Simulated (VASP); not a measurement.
Be:

```
Be
1.0
    -1.26581    1.26581    1.26581
     1.26581   -1.26581    1.26581
     1.26581    1.26581   -1.26581
Be
1
Direct
  0.00000 0.00000 0.00000
```

This isn't the form of Be at room conditions, which is hcp.

- Program: VASP 6.6.1
- Task: relaxation of cell and atoms
- Functional: BLYP
- Potentials or basis: VASP PAW PBE potentials, release 64 (Be)
- Cutoff: 600 eV
- k mesh: 17 × 17 × 17
- Occupations: fermi-dirac, width 0.1 eV
- Spin: no spin polarisation

At the start: pressure -3.9 GPa; volume 8.11 Å³/atom.

Task: Where does the relaxation end?

Result: Over 3 steps the energy falls by 3.4 meV/atom and the volume is 7.84 Å³/atom (-3.3 %); space group Im-3m (No. 229, to 0.1 Å) before and after.

Step by step:
| step | energy change (eV) | largest force (eV/Å) | pressure (GPa) | volume (Å³) |
| --- | --- | --- | --- | --- |
| 1 | 0.0000 | 0.0000 | -3.87 | 8.11 |
| 2 | -0.0033 | 0.0000 | -0.67 | 7.88 |
| 3 | -0.0034 | 0.0000 | -0.01 | 7.84 |

Final structure:
```yaml
crystal:
  lattice:
    - [-1.25155, 1.25155, 1.25155]
    - [1.25155, -1.25155, 1.25155]
    - [1.25155, 1.25155, -1.25155]
  atoms:
    - { symbol: Be, position: [0.00000, 0.00000, 0.00000] }
```

Caveat: the PAW data sets were made with another functional, which shifts forces and pressure a little.

Timing: the BLYP cell relaxation behind this needed 18 s (wall time) on one MPI rank of Intel Xeon 8481C. Command: `mpirun -np 1 vasp_std > vasp.out`. The host was shared with other jobs, which can slow a run.
